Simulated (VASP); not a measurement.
# Si4N (Immm) in VASP: further runs

The runs below take Si4N through single point, relaxation of cell and atoms, with PBE.

Program: VASP 6.6.1. These are calculated values, not measurements. Logs are shortened: lines on timing, memory, paths and dates and some standing lists are left out, and cuts for length are marked.

### Step 1. The cell of the first run

Symmetry: Immm, No. 71, orthorhombic system. The conventional cell has a = 4.170 Å, b = 5.547 Å, c = 5.763 Å, α = 90.00°, β = 90.00°, γ = 90.00°. Si (site symmetry mm2) has 1 N at 1.60 Å within 2.1 Å. Si (site symmetry mm2) has 1 Si at 1.60 Å within 2.1 Å. Within 2.1 Å of N (site symmetry mmm) lie 2 Si at 1.60 Å.

The cell was generated, and may not be a known phase.

### Step 2. Single point, PBE

Contents of INCAR:

```
SYSTEM = Si4N
PREC = Accurate ; ENCUT = 520
EDIFF = 1E-6 ; ISMEAR = 0
SIGMA = 0.1 ; LREAL = .False.
LASPH = .True. ; NELM = 80
ALGO = Normal ; ISIF = 2
LWAVE = .False. ; LCHARG = .False.
GGA = PE ; NBANDS = 18
```

Contents of KPOINTS:

```
regular mesh
0
Gamma
  6 6 6
  0 0 0
```

Contents of POSCAR:

```
Si4N
1.0
   -2.0848538000      2.7737403400      2.8816808700
    2.0848538000     -2.7737403400      2.8816808700
    2.0848538000      2.7737403400     -2.8816808700
Si N
4 1
Direct
    0.2224495900      0.2224495900      0.0000000000
    0.7775504100      0.7775504100      0.0000000000
    0.3614564700      0.8614564700      0.5000000000
    0.6385435300      0.1385435300      0.5000000000
    0.5000000000      0.5000000000      0.0000000000
```

Potentials or basis: VASP PAW PBE potentials, release 64 (Si, N).

Launch:

```
cat potpaw_PBE.64/Si/POTCAR potpaw_PBE.64/N/POTCAR > POTCAR
mpirun -np 1 vasp_std > vasp.out
```

OUTCAR:

```text
SYSTEM = Si4N
   PREC = Accurate
   ENCUT = 520
   EDIFF = 1E-6
   ISMEAR = 0
   LREAL = .False.
   LASPH = .True.
   NELM = 80
   ISIF = 2
   GGA = PE

 ion  position               nearest neighbor table
   1  0.222  0.222  0.000-   5 1.60   3 2.23   3 2.23   2 2.56   4 2.82   4 2.82
   2  0.778  0.778  0.000-   5 1.60   4 2.23   4 2.23   1 2.56   3 2.82   3 2.82
   3  0.361  0.861  0.500-   4 1.60   5 2.23   5 2.23   1 2.23   1 2.23   2 2.82   2 2.82
   4  0.639  0.139  0.500-   3 1.60   5 2.23   5 2.23   2 2.23   2 2.23   1 2.82   1 2.82
   5  0.500  0.500  0.000-   1 1.60   2 1.60   4 2.23   3 2.23   4 2.23   3 2.23

  LATTYP: Found a body centered orthorhombic cell.
 ALAT       =     4.1697076000
 B/A-ratio  =     1.3304243876
 C/A-ratio  =     1.3821980563

  Lattice vectors:

 A1 = (  -2.0848538000,   2.7737403400,   2.8816808700)
 A2 = (   2.0848538000,  -2.7737403400,   2.8816808700)
 A3 = (   2.0848538000,   2.7737403400,  -2.8816808700)

Analysis of symmetry for initial positions (statically):
=====================================================================
 Subroutine PRICEL returns:
 Original cell was already a primitive cell.

 Routine SETGRP: Setting up the symmetry group for a
 body centered orthorhombic supercell.

 Subroutine GETGRP returns: Found  8 space group operations
 (whereof  8 operations were pure point group operations)
 out of a pool of  8 trial point group operations.

The static configuration has the point symmetry D_2h.

Analysis of symmetry for dynamics (positions and initial velocities):
=====================================================================
 Subroutine PRICEL returns:
 Original cell was already a primitive cell.

 Routine SETGRP: Setting up the symmetry group for a
 body centered orthorhombic supercell.

 Subroutine GETGRP returns: Found  8 space group operations
 (whereof  8 operations were pure point group operations)
 out of a pool of  8 trial point group operations.

The dynamic configuration has the point symmetry D_2h.

 Subroutine INISYM returns: Found  8 space group operations
 (whereof  8 operations are pure point group operations),
 and found     1 'primitive' translations

----------------------------------------------------------------------------------------

                                     Primitive cell

  volume of cell :      66.6572

  direct lattice vectors                    reciprocal lattice vectors
    -2.084853800  2.773740340  2.881680870     0.000000000  0.180262007  0.173509845
     2.084853800 -2.773740340  2.881680870     0.239824970  0.000000000  0.173509845
     2.084853800  2.773740340 -2.881680870     0.239824970  0.180262007  0.000000000

  length of vectors
     4.510469541  4.510469541  4.510469541     0.250200035  0.296009599  0.300017345

  position of ions in fractional coordinates (direct lattice)
     0.222449590  0.222449590  0.000000000
     0.777550410  0.777550410  0.000000000
     0.361456470  0.861456470  0.500000000
     0.638543530  0.138543530  0.500000000
     0.500000000  0.500000000  0.000000000

  ion indices of the primitive-cell ions
   primitive index   ion index
                 1           1
                 2           2
                 3           3
                 4           4
                 5           5

----------------------------------------------------------------------------------------

 KPOINTS: regular mesh

Automatic generation of k-mesh.
 Grid dimensions read from file:
 generate k-points for:    6    6    6

 Generating k-lattice:

  Cartesian coordinates                     Fractional coordinates (reciprocal lattice)
     0.000000000  0.030043668  0.028918307     0.166666667  0.000000000 -0.000000000
     0.039970828  0.000000000  0.028918307     0.000000000  0.166666667 -0.000000000
     0.039970828  0.030043668  0.000000000     0.000000000  0.000000000  0.166666667

  Length of vectors
     0.041700006  0.049334933  0.050002891

  Shift w.r.t. Gamma in fractional coordinates (k-lattice)
     0.000000000  0.000000000  0.000000000

 Subroutine IBZKPT returns following result:
 ===========================================

 Found     46 irreducible k-points:

 Following reciprocal coordinates:
            Coordinates               Weight
  0.000000  0.000000  0.000000      1.000000
  0.166667 -0.000000  0.000000      4.000000
  0.333333 -0.000000  0.000000      4.000000
  0.500000 -0.000000  0.000000      2.000000
  0.000000  0.166667  0.000000      4.000000
  0.166667  0.166667  0.000000      8.000000
[... 16 lines left out ...]
 -0.166667  0.166667  0.166667      2.000000
  0.166667  0.333333  0.166667      4.000000
 [... further k-points ...]
   k-points           NKPTS =     46   k-points in BZ     NKDIM =     46   number of bands    NBANDS=     18
   number of dos      NEDOS =    301   number of ions     NIONS =      5
   total plane-waves  NPLWV =  46656
   dimension x,y,z NGX =    36 NGY =   36 NGZ =   36
   dimension x,y,z NGXF=    72 NGYF=   72 NGZF=   72
   ions per type =               4   1
   NGX,Y,Z   is equivalent  to a cutoff of  13.27, 13.27, 13.27 a.u.
   NGXF,Y,Z  is equivalent  to a cutoff of  26.54, 26.54, 26.54 a.u.
 SYSTEM =  Si4N
   PREC   = accura    normal or accurate (medium, high low for compatibility)
   ISTART =      0    job   : 0-new  1-cont  2-samecut
   ICHARG =      2    charge: 1-file 2-atom 10-const
   ISPIN  =      1    spin polarized calculation?
   LNONCOLLINEAR =      F non collinear calculations
   LSORBIT =      F    spin-orbit coupling
   LASPH  =      T    aspherical Exc in radial PAW
   ENCUT  =  520.0 eV  38.22 Ry    6.18 a.u.   8.39  8.39  8.39*2*pi/ulx,y,z
   NELM   =     80;   NELMIN=  2; NELMDL= -5     # of ELM steps
   EDIFF  = 0.1E-05   stopping-criterion for ELM
   LREAL  =      F    real-space projection
   EDIFFG = 0.1E-04   stopping-criterion for IOM
   NSW    =      0    number of steps for IOM
   IBRION =     -1    ionic relax: 0-MD 1-quasi-New 2-CG
   NFREE  =      0    steps in history (QN), initial steepest desc. (CG)
   ISIF   =      2    stress and relaxation
   ISYM   =      2    0-nonsym 1-usesym 2-fastsym
   POTIM  = 0.5000    time-step for ionic-motion
   TEBEG  =    0.0;   TEEND  =   0.0 temperature during run
   PSTRESS=    0.0 pullay stress
   NELECT =      21.0000    total number of electrons
   NUPDOWN=      -1.0000    fix difference up-down
   EMIN   =  10.00;   EMAX   =-10.00  energy-range for DOS
   EFERMI =   0.00;   METHOD = LEGACY
   ISMEAR =     0;   SIGMA  =   0.10  broadening in eV -4-tet -1-fermi 0-gaus
   EFERMI_NEDOS =   21; number of points for ismear=-14 and -15
   IALGO  =     38    algorithm
   IMIX   =      4    mixing-type and parameters
     AMIX     =   0.40;   BMIX     =  1.00
     AMIX_MAG =   1.60;   BMIX_MAG =  1.00
  volume/ion in A,a.u.               =      13.33        89.97
  Fermi-wavevector in a.u.,A,eV,Ry     =   1.113949  2.105059 16.883245  1.240883
  Thomas-Fermi vector in A             =   2.250540
   LORBIT       =      0    0 simple, 1 ext, 2 COOP (PROOUT), +10 PAW based schemes
   GGA     = PE    functional components
   LHFCALC =     F    Hartree Fock is set to
   AEXX    =    0.0000 exact exchange contribution
   IVDW    =     0    specifies the selected vdW correction
   LEPSILON=     F    determine dielectric tensor
   LRPA    =     F    only Hartree local field effects (RPA)
 non-spin polarized calculation
 Gauss-broadening in eV      SIGMA  =   0.10
  energy-cutoff  :      520.00
  volume of cell :       66.66
 maximum number of plane-waves:      1810
 NGX is ok and might be reduce to    36

 number of electron      21.0000000 magnetization

 Free energy of the ion-electron system (eV)
  ---------------------------------------------------
  ext. energy  EPLUGINS =         0.00000000
  ---------------------------------------------------
  free energy    TOTEN  =       -18.27573256 eV

  energy without entropy =      -18.25689899  energy(sigma->0) =      -18.26631577

 E-fermi :   8.8015     XC(G=0): -10.7314

 val. band max:        8.7794794117   @ k =  -0.1667  -0.3333   0.1667
 cond. band min:       8.8160236444   @ k =   0.1667   0.1667   0.0000
 fundamental gap:      0.0365442327
 Fermi energy:         8.8014998090

 k-point     1 :       0.0000    0.0000    0.0000
  band No.  band energies     occupation
      1     -10.0127      2.00000
      2      -1.8335      2.00000
      3      -1.7776      2.00000
      4       0.0604      2.00000
      5       2.2471      2.00000
      6       3.5957      2.00000
[... 10 lines left out ...]
     17      15.2732      0.00000
     18      15.4192      0.00000

 k-point     2 :       0.1667   -0.0000    0.0000
  band No.  band energies     occupation
      1      -9.9557      2.00000
      2      -2.4784      2.00000
      3      -1.2266      2.00000
      4      -0.0113      2.00000
      5       1.8768      2.00000
      6       3.4430      2.00000
[... 10 lines left out ...]
     17      15.1736      0.00000
     18      16.3378      0.00000

 k-point     3 :       0.3333   -0.0000    0.0000
  band No.  band energies     occupation
      1      -9.8355      2.00000
      2      -3.0481      2.00000
      3      -0.9254      2.00000
      4      -0.1450      2.00000
      5       1.4802      2.00000
      6       3.5069      2.00000
[... 10 lines left out ...]
     17      15.0172      0.00000
     18      15.8982      0.00000

 k-point     4 :       0.5000   -0.0000    0.0000
  band No.  band energies     occupation
      1      -9.7718      2.00000
      2      -3.2803      2.00000
      3      -0.8774      2.00000
      4      -0.2076      2.00000
      5       1.4301      2.00000
      6       3.7010      2.00000
[... 375 lines left out ...]
      4       1.1574      2.00000
      5       2.4926      2.00000
      6       3.3047      2.00000
[... 10 lines left out ...]
     17      14.9927      0.00000
     18      15.9998      0.00000

 k-point    23 :      -0.1667    0.1667    0.1667
  band No.  band energies     occupation
      1      -9.6346      2.00000
      2      -3.7254      2.00000
      3      -1.7854      2.00000
      4       1.1263      2.00000
      5       2.4518      2.00000
      6       3.5352      2.00000
[... 10 lines left out ...]
     17      15.9207      0.00000
     18      16.5415      0.00000

 k-point    24 :       0.1667    0.3333    0.1667
  band No.  band energies     occupation
      1      -9.3688      2.00000
      2      -4.1813      2.00000
      3      -2.4198      2.00000
      4       0.8445      2.00000
      5       2.4716      2.00000
      6       3.7409      2.00000
[... 10 lines left out ...]
     17      14.8929      0.00000
     18      16.3005      0.00000

 [... further k-points ...]

------------------------ aborting loop because EDIFF is reached ----------------------------------------

  FORCE on cell =-STRESS in cart. coord.  units (eV):
  Direction    XX          YY          ZZ          XY          YZ          ZX
  --------------------------------------------------------------------------------------
  -------------------------------------------------------------------------------------
  Total       18.6563880     -1.1632956     70.4745587      0.0000000      0.0000000      0.0000000
  in kB      448.4260819    -27.9610434   1693.9307978      0.0000000      0.0000000      0.0000000
  external PRESSURE =     704.7986121 kB  Pullay stress =       0.0000000 kB

 VOLUME and BASIS-vectors are now :
 -----------------------------------------------------------------------------
  energy-cutoff  :      520.00
  volume of cell :       66.66
      direct lattice vectors                 reciprocal lattice vectors
    -2.084853800  2.773740340  2.881680870     0.000000000  0.180262007  0.173509845
     2.084853800 -2.773740340  2.881680870     0.239824970  0.000000000  0.173509845
     2.084853800  2.773740340 -2.881680870     0.239824970  0.180262007  0.000000000

 POSITION                                       TOTAL-FORCE (eV/Angst)
 -----------------------------------------------------------------------------------
      0.00000      0.00000      1.28206         0.000000     -0.000000     -5.618668
      0.00000      0.00000      4.48130         0.000000      0.000000      5.618668
      2.08485      0.00000      2.08320        -0.000000     -0.000000    -31.683247
      0.00000      2.77374      0.79848        -0.000000      0.000000     31.683247
      0.00000      0.00000      2.88168        -0.000000      0.000000      0.000000
 -----------------------------------------------------------------------------------
    total drift:                                0.000000     -0.000000      0.000000

  FREE ENERGIE OF THE ION-ELECTRON SYSTEM (eV)
  ---------------------------------------------------
  free  energy   TOTEN  =       -18.2757325569 eV

  energy  without entropy=      -18.2568989893  energy(sigma->0) =      -18.26631577
```

It took 62 s on 1 thread of Intel Xeon Platinum 8488C (Sapphire Rapids), shared host; peak memory 0.21 GiB.

What came out:

| Item | Value |
| --- | --- |
| Free energy | -18.2757 eV |
| Pressure | 70.5 GPa |
| Largest force | 31.683 eV/Å |
| Band gap on the k mesh | zero (an odd number of electrons rules out a gap without spin polarisation) |

Forces in eV/Å, atoms in the order of the input:
```
Si    0.000   0.000  -5.619
Si    0.000   0.000   5.619
Si    0.000   0.000 -31.683
Si    0.000   0.000  31.683
N     0.000   0.000   0.000
```

Caveat: the stress differs along the axes, from -3 to 169 GPa; an odd number of electrons without spin polarisation forces a metal; a magnetic or distorted state may lie lower.

### Step 3. Single point, PBE

This run uses another cell than the first one, of 17.48 Å³/atom.

Changes to INCAR since step 2:

```diff
@@ -4,3 +4,3 @@
 SIGMA = 0.1 ; LREAL = .False.
-LASPH = .True. ; NELM = 80
+LASPH = .True. ; NELM = 60
 ALGO = Normal ; ISIF = 2
```

Contents of KPOINTS:

```
Automatic mesh
0
Gamma
  6 6 6
  0 0 0
```

Contents of POSCAR:

```
Si4N
1.0
   -2.5337756972      2.2823491115      3.7792864906
    2.5337756972     -2.2823491115      3.7792864906
    2.5337756972      2.2823491115     -3.7792864906
Si N
4 1
Direct
    0.2765520128      0.2765520128      0.0000000000
    0.7234479872      0.7234479872      0.0000000000
    0.3424102937      0.8424102937      0.5000000000
    0.6575897063      0.1575897063      0.5000000000
    0.5000000000      0.5000000000      0.0000000000
```

Potentials or basis: VASP PAW PBE potentials, release 64 (Si, N).

Launch:

```
cat potpaw_PBE.64/Si/POTCAR potpaw_PBE.64/N/POTCAR > POTCAR
mpirun -np 1 vasp_std > vasp.out
```

Run time: 1.8 min. Hardware: 1 thread of Intel Xeon Platinum 8488C (Sapphire Rapids), shared host; peak memory 0.25 GiB.

Results (log left out):

```
Free energy            : -28.2630 eV
Pressure               : -0.1 GPa
Largest force          : 0.036 eV/Å
Band gap on the k mesh : zero (an odd number of electrons rules out a gap without spin polarisation)
```

Forces on the atoms (eV/Å):
```
Si   0.000  0.000 -0.015
Si   0.000  0.000  0.015
Si   0.000  0.000  0.036
Si   0.000  0.000 -0.036
N    0.000  0.000  0.000
```

Stress tensor (GPa, compression positive):
```
 0.15  0.00  0.00
 0.00 -0.20  0.00
 0.00  0.00 -0.18
```

Levels at points of the mesh, in eV from the Fermi level:
| k point | band 8 | band 9 | band 10 | band 11 | band 12 | band 13 | band 14 | band 15 |
| --- | --- | --- | --- | --- | --- | --- | --- | --- |
| (0.00, 0.00, 0.00) | -3.90 | -3.14 | -1.86 | -1.52 | 1.52 | 2.14 | 3.32 | 3.35 |
| (0.50, 0.00, 0.00) | -3.09 | -2.60 | -1.75 | -0.09 | 3.28 | 3.46 | 3.98 | 4.88 |
| (0.00, 0.50, 0.00) | -2.29 | -2.20 | -1.13 | -0.88 | -0.34 | 1.82 | 2.26 | 3.59 |
| (0.50, 0.50, 0.00) | -2.20 | -1.27 | -0.72 | 1.75 | 1.86 | 3.03 | 3.08 | 3.44 |
| (0.50, 0.50, 0.50) | -1.79 | -1.08 | -0.61 | -0.59 | -0.17 | 2.39 | 3.66 | 4.28 |

Caveat: an odd number of electrons without spin polarisation forces a metal; a magnetic or distorted state may lie lower.

(Continued in part 2 of 2.)

The gap in the log of VASP goes by the Fermi energy; the results here count the filled bands.